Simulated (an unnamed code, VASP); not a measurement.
One calculation of CaO, two programs

```
CELL_PARAMETERS angstrom
0.00000 2.38357 2.38357
2.38357 0.00000 2.38357
2.38357 2.38357 0.00000
ATOMIC_POSITIONS crystal
Ca 0.00000 0.00000 0.00000
O 0.50000 0.50000 0.50000
```

Alike in both runs: functional PBEsol; k mesh 8 × 8 × 8; occupations gaussian, width 0.02 eV; no spin polarisation.

The unnamed code relaxed the structure, and its values are those at the end. VASP's run is a single point on that final structure, the one shown.

```csv
,VASP,unnamed code
version,VASP 6.6.1,unnamed code
potentials or method,"VASP PAW PBE potentials, release 64 (Ca_sv, O)","scalar-relativistic, plane waves, PAW"
plane-wave cutoff (eV),600,420
valence electrons in the cell,16,16
```

The unnamed code gave:

| Item | Value |
| --- | --- |
| gap on the k mesh at the Fermi level (eV) | 3.54 |
| least direct gap on the mesh (eV) | 3.92 |
| pressure (GPa) | 0.0 |

Task: What did VASP give for the same quantities?

Result: gap on the k mesh at the Fermi level (eV): 3.52; least direct gap on the mesh (eV): 3.90; pressure (GPa): 0.5.

VASP's potentials were made for PBE, not for PBEsol.

Run times:

- unnamed code: 18 s of wall time on 1 thread of an AMD EPYC (Zen 3), started by `dft run input.yaml --threads 1 --pin off --max-ram 2560MiB --backend cpu --events-out ev --progress --plain --runs-dir out`.

Each run was timed once on a host shared with other jobs, which can slow it. The unnamed code's time covers its whole relaxation, of 6 steps. The unnamed code was a development build. These times show the scale of the cost.
